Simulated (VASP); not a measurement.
## CdSn2Te3: relaxation of cell and atoms with PBE

CdSn2Te3:

```
Cd Sn Te
1.0
     3.07070    1.77287    3.47482
    -3.07070    1.77287    3.47482
     0.00000   -3.54573    3.47482
Cd Sn Te
1 2 3
Direct
  0.50000 0.50000 0.50000
  0.83333 0.83333 0.83333
  0.16667 0.16667 0.16667
  0.00000 0.33333 0.66667
  0.33333 0.66667 0.00000
  0.66667 0.00000 0.33333
```

```yaml
Program: VASP 6.6.1
Task: relaxation of cell and atoms
Functional: PBE
Potentials_or_basis: VASP PAW PBE potentials, release 64 (Cd, Sn_d, Te)
Cutoff: 600 eV
k_mesh: 6 × 6 × 6
Occupations: gaussian, width 0.1 eV
Spin: no spin polarisation
Dipole_correction: no
Further_INCAR_settings: ALGO = Normal; EDIFF = 1e-07; IBRION = 2; EDIFFG = -0.04; NSW = 90; ISIF = 3
```

```yaml
Relaxed_volume: 31.69 Å³/atom
Relaxed_cell: a = 5.871 Å, b = 5.871 Å, c = 5.871 Å, α = 77.70°, β = 77.70°, γ = 77.70°
Space_group_after_relaxing_to_0.1_Å: R32 (No. 155)
Energy_gained_by_relaxing: 1586.9 meV/atom
Ionic_steps: 10
Pressure_after_relaxing: 0.0 GPa
Largest_force_after_relaxing: 0.014 eV/Å
Band_gap_on_the_k_mesh: zero (bands 29 and 30 overlap by 1.41 eV)
```

Forces on the atoms (eV/Å):
```
Cd   0.000  0.000  0.000
Sn   0.000  0.000  0.014
Sn   0.000  0.000 -0.014
Te  -0.004  0.008  0.000
Te   0.009  0.000  0.000
Te  -0.004 -0.008  0.000
```

The path:
```tsv
step	energy change (eV)	largest force (eV/Å)	pressure (GPa)	volume (Å³)
1	0.0000	0.4212	66.97	113.50
2	-5.6042	0.1318	-6.45	298.54
3	-9.3731	0.0550	-0.09	186.89
4	-9.3750	0.0570	0.29	185.18
5	-9.3727	0.0589	0.69	183.52
6	-9.4837	0.0405	0.63	185.47
7	-9.5151	0.0170	0.67	186.98
8	-9.5151	0.0153	0.68	187.08
9	-9.5210	0.0133	-0.18	190.99
10	-9.5215	0.0138	0.00	190.14
```

Final structure:
```xyz
6
Lattice="3.6827 2.1262 4.0473 -3.6827 2.1262 4.0473 0.0000 -4.2524 4.0473" Properties=species:S:1:pos:R:3 pbc="T T T"
Cd    0.0000    0.0000    6.0709
Sn    0.0000    0.0000   10.1287
Sn    0.0000    0.0000    2.0132
Te    2.4477    0.0129    8.0946
Te   -1.2127    2.1262    4.0473
Te    2.4477   -0.0129    4.0473
```

Levels at points of the mesh, in eV from the Fermi level:
| k point | band 25 | band 26 | band 27 | band 28 | band 29 | band 30 | band 31 | band 32 | band 33 | band 34 |
| --- | --- | --- | --- | --- | --- | --- | --- | --- | --- | --- |
| (0.00, 0.00, 0.00) | -3.02 | -2.80 | -1.85 | -1.16 | -1.16 | -1.00 | 0.54 | 0.54 | 3.06 | 3.06 |
| (0.50, 0.00, 0.00) | -2.70 | -2.35 | -2.04 | -1.02 | 0.16 | 1.32 | 1.46 | 1.81 | 2.30 | 2.86 |
| (0.50, 0.50, 0.00) | -1.75 | -1.66 | -1.31 | -0.91 | -0.65 | 0.51 | 1.73 | 1.92 | 2.45 | 2.53 |
| (0.50, 0.50, 0.50) | -1.90 | -0.64 | -0.36 | -0.36 | -0.35 | 1.58 | 2.03 | 2.28 | 2.28 | 2.76 |

Wall time 14 min on 1 thread of Intel(R) Xeon(R) Platinum 8488C (Sapphire Rapids), with other jobs on the host, peak memory 0.34 GiB.

Caveat: the volume moved by over 15 % at a fixed basis, so the end points are rough; spin-orbit coupling is left out, which moves the levels of the heavy elements.
